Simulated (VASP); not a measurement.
Set up this calculation in VASP 6.6.1, as the native input.

- Task: relaxation of cell and atoms
- Functional: PBE
- Potentials or basis: VASP PAW PBE potentials, release 64 (Lu, Nb_sv, Br)
- Cutoff: 600 eV
- k mesh: 3 × 3 × 4
- Occupations: gaussian, width 0.1 eV
- Spin: no spin polarisation
- Dipole correction: no
- Further INCAR settings: ALGO = Normal; EDIFF = 1e-06; IBRION = 2; EDIFFG = -0.04; NSW = 90; ISIF = 3

The structure of LuNb2Br3 lies in POSCAR:

```
LuNb2Br3
1.0
    6.3230511900      0.0000000000      0.0000000000
   -3.1615255900      5.4759229600      0.0000000000
    0.0000000000      0.0000000000      4.8030700700
Lu Nb Br
1 2 3
Direct
    0.0000000000      0.0000000000      0.0000000000
    0.6666666700      0.3333333300      0.0000000000
    0.3333333300      0.6666666700      0.0000000000
    0.5000000000      0.5000000000      0.5000000000
    0.5000000000      0.0000000000      0.5000000000
    0.0000000000      0.5000000000      0.5000000000
```

The cell was generated, and may not be a known phase.

These files were run (other wordings do the same):

INCAR

```
ALGO = Normal
EDIFF = 1E-6
EDIFFG = -0.04
ENCUT = 600
GGA = PE
IBRION = 2
ISIF = 3
ISMEAR = 0
LASPH = T
LCHARG = F
LREAL = F
LWAVE = F
NELM = 100
NSW = 90
PREC = Accurate
SIGMA = 0.1
```

KPOINTS

```
k-points
0
Gamma
  3 3 4
```

Potentials or basis: VASP PAW PBE potentials, release 64 (Lu, Nb_sv, Br).

The run is started by

```sh
$ cat potpaw_PBE.64/Lu/POTCAR potpaw_PBE.64/Nb_sv/POTCAR potpaw_PBE.64/Br/POTCAR > POTCAR
$ mpirun -np 1 vasp_std > vasp.out
```

Results of the run:

```yaml
Relaxed_volume: 23.26 Å³/atom
Relaxed_cell: a = 6.106 Å, b = 6.106 Å, c = 4.322 Å, α = 90.00°, β = 90.00°, γ = 120.00°
Space_group_after_relaxing_to_0.1_Å: P6/mmm (No. 191)
Energy_gained_by_relaxing: 156.4 meV/atom
Ionic_steps: 6
Pressure_after_relaxing: -0.1 GPa
Band_gap_on_the_k_mesh: zero (bands 36 and 37 overlap by 0.74 eV)
```

Caveat: the k points lie up to 0.40 Å⁻¹ apart in the final cell, too coarse for converged energies and pressures of a metal; the volume moved by over 15 % at a fixed basis, so the end points are rough; spin-orbit coupling is left out, which moves the levels of the heavy elements.

It took 15 min on 1 thread of Intel(R) Xeon(R) Platinum 8259CL CPU @ 2.50GHz (Skylake/Cascade Lake), with other jobs on the host, peak memory 0.42 GiB.
